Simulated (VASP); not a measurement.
# PbS2 (P4_2/mnm) in VASP: a series of runs

Runs on PbS2. Level: PBE. Tasks: single point.

Everything below comes from runs of VASP 6.6.1. Logs are shortened: lines on timing, memory, paths and dates and some standing lists are left out, and cuts for length are marked.

**1. The cell of the first run**

The structure is tetragonal, space group P4_2/mnm (No. 136). Conventional cell: a = 6.473 Å, b = 6.473 Å, c = 4.074 Å, α = 90.00°, β = 90.00°, γ = 90.00°. Pb (site symmetry mmm) has 6 S at 2.70 to 2.80 Å within 3.6 Å. Within 3.6 Å of S (site symmetry m2m) lie 3 Pb at 2.70 to 2.80 Å and 1 S at 3.56 Å.

**2. Single point, PBE (28.45 Å³/atom)**

Input file INCAR:

```
  ALGO = Normal
  EDIFF = 1E-6
  ENCUT = 520
  GGA = PE
  ISIF = 2
  ISMEAR = -1
  LASPH = T
  LCHARG = T
  LELF = T
  LREAL = F
  LVHAR = T
  LWAVE = F
  NBANDS = 35
  NELM = 60
  PREC = Accurate
  SIGMA = 0.02
```

Input file KPOINTS:

```
k-points
0
Gamma
  4 4 6
```

Input file POSCAR:

```
PbS2
1.0
    6.4731851627      0.0000000000      0.0000000000
    0.0000000000      6.4731851627      0.0000000000
    0.0000000000      0.0000000000      4.0737652464
Pb S
2 4
Direct
    0.0000000000      0.0000000000      0.0000000000
    0.5000000000      0.5000000000      0.5000000000
    0.3057980111      0.3057980111      0.0000000000
    0.1942019889      0.8057980111      0.5000000000
    0.8057980111      0.1942019889      0.5000000000
    0.6942019889      0.6942019889      0.0000000000
```

Potentials or basis: VASP PAW PBE potentials, release 64 (Pb_d, S).

On the command line:

```bash
> cat potpaw_PBE.64/Pb_d/POTCAR potpaw_PBE.64/S/POTCAR > POTCAR
> mpirun -np 1 vasp_std > vasp.out
```

OUTCAR:

```text
EDIFF = 1E-6
   ENCUT = 520
   GGA = PE
   ISIF = 2
   ISMEAR = -1
   LASPH = T
   LREAL = F
   NELM = 60
   PREC = Accurate

 ion  position               nearest neighbor table
   1  0.000  0.000  0.000-   4 2.70   5 2.70   4 2.70   5 2.70   3 2.80   6 2.80
   2  0.500  0.500  0.500-   3 2.70   6 2.70   3 2.70   6 2.70   5 2.80   4 2.80
   3  0.306  0.306  0.000-   2 2.70   2 2.70   1 2.80
   4  0.194  0.806  0.500-   1 2.70   1 2.70   2 2.80
   5  0.806  0.194  0.500-   1 2.70   1 2.70   2 2.80
   6  0.694  0.694  0.000-   2 2.70   2 2.70   1 2.80

  LATTYP: Found a simple tetragonal cell.
 ALAT       =     6.4731851627
 C/A-ratio  =     0.6293293246

  Lattice vectors:

 A1 = (   6.4731851627,   0.0000000000,   0.0000000000)
 A2 = (   0.0000000000,   6.4731851627,   0.0000000000)
 A3 = (   0.0000000000,   0.0000000000,   4.0737652464)

Analysis of symmetry for initial positions (statically):
=====================================================================
 Subroutine PRICEL returns:
 Original cell was already a primitive cell.

 Routine SETGRP: Setting up the symmetry group for a
 simple tetragonal supercell.

 Subroutine GETGRP returns: Found 16 space group operations
 (whereof  8 operations were pure point group operations)
 out of a pool of 16 trial point group operations.

The static configuration has the point symmetry D_2h.
 The point group associated with its full space group is D_4h.

Analysis of symmetry for dynamics (positions and initial velocities):
=====================================================================
 Subroutine PRICEL returns:
 Original cell was already a primitive cell.

 Routine SETGRP: Setting up the symmetry group for a
 simple tetragonal supercell.

 Subroutine GETGRP returns: Found 16 space group operations
 (whereof  8 operations were pure point group operations)
 out of a pool of 16 trial point group operations.

The dynamic configuration has the point symmetry D_2h.
 The point group associated with its full space group is D_4h.

 Subroutine INISYM returns: Found 16 space group operations
 (whereof  8 operations are pure point group operations),
 and found     1 'primitive' translations

[... 96 lines left out ...]
   LNONCOLLINEAR =      F non collinear calculations
   LSORBIT =      F    spin-orbit coupling
   LASPH  =      T    aspherical Exc in radial PAW
   ENCUT  =  520.0 eV  38.22 Ry    6.18 a.u.  12.04 12.04  7.57*2*pi/ulx,y,z
   NELM   =     60;   NELMIN=  2; NELMDL= -5     # of ELM steps
   EDIFF  = 0.1E-05   stopping-criterion for ELM
   LREAL  =      F    real-space projection
   EDIFFG = 0.1E-04   stopping-criterion for IOM
   NSW    =      0    number of steps for IOM
   IBRION =     -1    ionic relax: 0-MD 1-quasi-New 2-CG
   NFREE  =      0    steps in history (QN), initial steepest desc. (CG)
   ISIF   =      2    stress and relaxation
   ISYM   =      2    0-nonsym 1-usesym 2-fastsym
   POTIM  = 0.5000    time-step for ionic-motion
   TEBEG  =    0.0;   TEEND  =   0.0 temperature during run
   PSTRESS=    0.0 pullay stress
   NELECT =      52.0000    total number of electrons
   NUPDOWN=      -1.0000    fix difference up-down
   EMIN   =  10.00;   EMAX   =-10.00  energy-range for DOS
   EFERMI =   0.00;   METHOD = LEGACY
   ISMEAR =    -1;   SIGMA  =   0.02  broadening in eV -4-tet -1-fermi 0-gaus
   EFERMI_NEDOS =   21; number of points for ismear=-14 and -15
   IALGO  =     38    algorithm
   IMIX   =      4    mixing-type and parameters
     AMIX     =   0.40;   BMIX     =  1.00
     AMIX_MAG =   1.60;   BMIX_MAG =  1.00
  volume/ion in A,a.u.               =      28.45       191.99
  Fermi-wavevector in a.u.,A,eV,Ry     =   1.101536  2.081601 16.509051  1.213381
  Thomas-Fermi vector in A             =   2.237964
   LORBIT       =      0    0 simple, 1 ext, 2 COOP (PROOUT), +10 PAW based schemes
   GGA     = PE    functional components
   LHFCALC =     F    Hartree Fock is set to
   AEXX    =    0.0000 exact exchange contribution
   IVDW    =     0    specifies the selected vdW correction
   LEPSILON=     F    determine dielectric tensor
   LRPA    =     F    only Hartree local field effects (RPA)
 non-spin polarized calculation
  energy-cutoff  :      520.00
  volume of cell :      170.70
 maximum number of plane-waves:      4628
   NGX = 25   NGY = 25   NGZ = 15

 number of electron      52.0000015 magnetization

 Free energy of the ion-electron system (eV)
  ---------------------------------------------------
  ext. energy  EPLUGINS =         0.00000000
  ---------------------------------------------------
  free energy    TOTEN  =       -22.57310045 eV

  energy without entropy =      -22.56943368  energy(sigma->0) =      -22.57126707

 E-fermi :   2.7428     XC(G=0):  -8.7200

 val. band max:        2.7409707519   @ k =   0.2500   0.2500   0.1667
 cond. band min:       2.8165313267   @ k =   0.2500   0.2500   0.1667
 fundamental gap:      0.0755605748
 Fermi energy:         2.7427659408

 k-point     1 :       0.0000    0.0000    0.0000
  band No.  band energies     occupation
      1     -13.8539      2.00000
      2     -13.7502      2.00000
      3     -13.6923      2.00000
      4     -13.6923      2.00000
      5     -13.6459      2.00000
      6     -13.6320      2.00000
[... 901 lines left out ...]
     34       9.7568      0.00000
     35      10.6081      0.00000

------------------------ aborting loop because EDIFF is reached ----------------------------------------

  FORCE on cell =-STRESS in cart. coord.  units (eV):
  Direction    XX          YY          ZZ          XY          YZ          ZX
  --------------------------------------------------------------------------------------
  -------------------------------------------------------------------------------------
  Total       -1.3265036     -1.3265036     -1.7074846     -0.0000000      0.0000000      0.0000000
  in kB      -12.4505049    -12.4505049    -16.0263757     -0.0000000      0.0000000      0.0000000
  external PRESSURE =     -13.6424618 kB  Pullay stress =       0.0000000 kB

 VOLUME and BASIS-vectors are now :
 -----------------------------------------------------------------------------
  energy-cutoff  :      520.00
  volume of cell :      170.70
      direct lattice vectors                 reciprocal lattice vectors
     6.473185163  0.000000000  0.000000000     0.154483454  0.000000000  0.000000000
     0.000000000  6.473185163  0.000000000     0.000000000  0.154483454  0.000000000
     0.000000000  0.000000000  4.073765246     0.000000000  0.000000000  0.245473153

 POSITION                                       TOTAL-FORCE (eV/Angst)
 -----------------------------------------------------------------------------------
      0.00000      0.00000      0.00000         0.000000      0.000000      0.000000
      3.23659      3.23659      2.03688         0.000000      0.000000      0.000000
      1.97949      1.97949      0.00000         0.046615      0.046615      0.000000
      1.25711      5.21608      2.03688        -0.046615      0.046615      0.000000
      5.21608      1.25711      2.03688         0.046615     -0.046615      0.000000
      4.49370      4.49370      0.00000        -0.046615     -0.046615      0.000000
 -----------------------------------------------------------------------------------
    total drift:                               -0.000000     -0.000000     -0.000000

  FREE ENERGIE OF THE ION-ELECTRON SYSTEM (eV)
  ---------------------------------------------------
  free  energy   TOTEN  =       -22.5731004544 eV

  energy  without entropy=      -22.5694336780  energy(sigma->0) =      -22.57126707
```

OSZICAR:

```text
N       E                     dE             d eps       ncg     rms          rms(c)
DAV:   1     0.529606151187E+03    0.52961E+03   -0.23085E+04  1680   0.144E+03
DAV:   2     0.456805344999E+02   -0.48393E+03   -0.46457E+03  1737   0.380E+02
DAV:   3    -0.204082074559E+02   -0.66089E+02   -0.64153E+02  2240   0.160E+02
DAV:   4    -0.236102379764E+02   -0.32020E+01   -0.31686E+01  2088   0.378E+01
DAV:   5    -0.237616086458E+02   -0.15137E+00   -0.15127E+00  2530   0.840E+00    0.831E+00
DAV:   6    -0.225937049909E+02    0.11679E+01   -0.20932E+00  2403   0.147E+01    0.552E+00
DAV:   7    -0.225727446691E+02    0.20960E-01   -0.63207E-01  2498   0.361E+00    0.268E+00
DAV:   8    -0.225754258134E+02   -0.26811E-02   -0.84928E-02  2375   0.282E+00    0.235E-01
DAV:   9    -0.225727382194E+02    0.26876E-02   -0.12205E-02  2429   0.122E+00    0.123E-01
DAV:  10    -0.225730108506E+02   -0.27263E-03   -0.12671E-03  1936   0.183E-01    0.706E-02
DAV:  11    -0.225730930261E+02   -0.82176E-04   -0.12149E-04  2354   0.790E-02    0.309E-02
DAV:  12    -0.225730956243E+02   -0.25982E-05   -0.60682E-06  2014   0.204E-02    0.906E-03
DAV:  13    -0.225731004577E+02   -0.48333E-05   -0.84268E-06  1695   0.213E-02    0.270E-03
DAV:  14    -0.225731004544E+02    0.32805E-08   -0.55067E-07  1157   0.485E-03
   1 F= -.22573100E+02 E0= -.22571267E+02  d E =-.366678E-02
```

Run time: 1.9 min. Hardware: 1 thread of Intel Xeon Platinum 8488C (Sapphire Rapids), shared host; peak memory 0.3 GiB.

What came out:

```
Free energy            : -22.5731 eV
Pressure               : -1.4 GPa
Largest force          : 0.066 eV/Å
Band gap on the k mesh : zero (bands 26 and 27 overlap by 0.04 eV)
```

Forces on the atoms (eV/Å):
```
Pb   0.000  0.000  0.000
Pb   0.000  0.000  0.000
S    0.047  0.047  0.000
S   -0.047  0.047  0.000
S    0.047 -0.047  0.000
S   -0.047 -0.047  0.000
```

Stress tensor (GPa, compression positive):
```
-1.25  0.00  0.00
 0.00 -1.25  0.00
 0.00  0.00 -1.60
```

Caveat: semilocal functionals underestimate gaps, so a narrow gap can read as zero; spin-orbit coupling is left out, which moves the levels of the heavy elements.

**3. Single point, PBE (29.28 Å³/atom)**

This run uses another cell than the first one, of 29.28 Å³/atom.

Input file INCAR:

```
SYSTEM = PbS2
ALGO = Normal
EDIFF = 1E-6
ENCUT = 520
GGA = PE
ISIF = 2
ISMEAR = -1
LASPH = .TRUE.
LCHARG = .FALSE.
LREAL = .FALSE.
LWAVE = .FALSE.
NBANDS = 35
NELM = 80
PREC = Accurate
SIGMA = 0.02
```

Input file KPOINTS:

```
k-points
0
G
  4 4 6
  0 0 0
```

POSCAR, as its differences from that of step 2:

```diff
@@ -2,5 +2,5 @@
 1.0
-    6.4731851627      0.0000000000      0.0000000000
-    0.0000000000      6.4731851627      0.0000000000
-    0.0000000000      0.0000000000      4.0737652464
+    6.5354311462      0.0000000000      0.0000000000
+    0.0000000000      6.5354311462      0.0000000000
+    0.0000000000      0.0000000000      4.1129384692
 Pb S
```

Potentials or basis: VASP PAW PBE potentials, release 64 (Pb_d, S).

On the command line:

```bash
> cat potpaw_PBE.64/Pb_d/POTCAR potpaw_PBE.64/S/POTCAR > POTCAR
> mpirun -np 1 vasp_std > vasp.out
```

Wall time 2 min (1 thread of Intel Xeon Platinum 8488C (Sapphire Rapids), shared host); peak memory 0.33 GiB.

Results (log left out):

* Free energy: -22.5155 eV
* Pressure: -2.4 GPa
* Largest force: 0.114 eV/Å
* Band gap on the k mesh: zero (bands 26 and 27 overlap by 0.07 eV)

Forces on the atoms (eV/Å):
```
Pb   0.000  0.000  0.000
Pb   0.000  0.000  0.000
S    0.081  0.081  0.000
S   -0.081  0.081  0.000
S    0.081 -0.081  0.000
S   -0.081 -0.081  0.000
```

Stress tensor (GPa, compression positive):
```
-2.23  0.00  0.00
 0.00 -2.23  0.00
 0.00  0.00 -2.81
```

Levels at points of the mesh, in eV from the Fermi level:
| k point | band 24 | band 25 | band 26 | band 27 | band 28 | band 29 |
| --- | --- | --- | --- | --- | --- | --- |
| (0.00, 0.00, 0.00) | -0.63 | -0.21 | -0.21 | 0.32 | 1.09 | 3.21 |
| (0.50, 0.00, 0.00) | -0.57 | -0.27 | -0.27 | 0.25 | 0.25 | 3.77 |
| (0.50, 0.50, 0.00) | -0.67 | -0.51 | -0.51 | 0.34 | 0.34 | 4.13 |
| (0.00, 0.00, 0.50) | -0.80 | -0.70 | -0.70 | 0.66 | 0.66 | 5.21 |
| (0.50, 0.00, 0.50) | -0.47 | -0.38 | -0.38 | 1.06 | 1.06 | 3.15 |
| (0.50, 0.50, 0.50) | -0.49 | -0.36 | -0.36 | 0.25 | 0.25 | 4.93 |

Caveat: semilocal functionals underestimate gaps, so a narrow gap can read as zero; spin-orbit coupling is left out, which moves the levels of the heavy elements.
